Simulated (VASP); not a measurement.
**Ir3O: single point with PBE**

The system is Ir3O.

```xyz
4
Lattice="3.8166 0.0000 0.0000 0.0000 3.8166 0.0000 0.0000 0.0000 3.8166" Properties=species:S:1:pos:R:3 pbc="T T T"
Ir    0.0000    1.9083    1.9083
Ir    1.9083    0.0000    1.9083
Ir    1.9083    1.9083    0.0000
O     0.0000    0.0000    0.0000
```

```yaml
Program: VASP 6.6.1
Task: single point
Functional: PBE
Potentials_or_basis: VASP PAW PBE potentials, release 64 (Ir, O)
Cutoff: 520 eV
k_mesh: 12 × 12 × 12
Occupations: gaussian, width 0.1 eV
Spin: collinear spin, ferromagnetic start
Starting_moments: "[0.74, 0.74, 0.74, 0.95] μB"
```

```json
{
  "Pressure": "0.2 GPa",
  "Net moment": "3.11 μB per cell",
  "Site moments": "Ir +0.73; O +0.78 μB",
  "Valence electrons inside the program's atomic spheres": "Ir 8.10; O 4.72"
}
```

Levels at points of the mesh, in eV from the Fermi level:
Spin up:
| k point | band 15 | band 16 | band 17 | band 18 | band 19 | band 20 | band 21 | band 22 |
| --- | --- | --- | --- | --- | --- | --- | --- | --- |
| (0.00, 0.00, 0.00) | 0.12 | 0.12 | 1.52 | 2.05 | 2.05 | 2.05 | 5.36 | 5.36 |
| (0.50, 0.00, 0.00) | -2.08 | -0.92 | -0.28 | -0.28 | 0.29 | 0.45 | 2.06 | 8.13 |
| (0.50, 0.50, 0.00) | -1.08 | -0.83 | -0.48 | -0.44 | -0.27 | -0.27 | 3.20 | 4.55 |
| (0.50, 0.50, 0.50) | -0.64 | -0.64 | -0.08 | 1.50 | 1.50 | 1.50 | 5.03 | 5.03 |
Spin down:
| k point | band 12 | band 13 | band 14 | band 15 | band 16 | band 17 | band 18 | band 19 |
| --- | --- | --- | --- | --- | --- | --- | --- | --- |
| (0.00, 0.00, 0.00) | -0.64 | -0.64 | -0.64 | 0.72 | 0.72 | 1.92 | 2.46 | 2.46 |
| (0.50, 0.00, 0.00) | -1.63 | -1.56 | -1.56 | -1.38 | -0.50 | 0.80 | 0.80 | 0.87 |
| (0.50, 0.50, 0.00) | -1.54 | -1.52 | -1.36 | -0.58 | -0.47 | 0.41 | 0.73 | 0.73 |
| (0.50, 0.50, 0.50) | -1.05 | -1.05 | -1.05 | 0.03 | 0.24 | 0.24 | 1.91 | 1.91 |

It took 5.2 min on 1 thread of Intel(R) Xeon(R) Platinum 8375C CPU @ 2.90GHz (Ice Lake) (shared host), peak memory 0.3 GiB.

Caveat: spin-orbit coupling is left out, which moves the levels of the heavy elements.
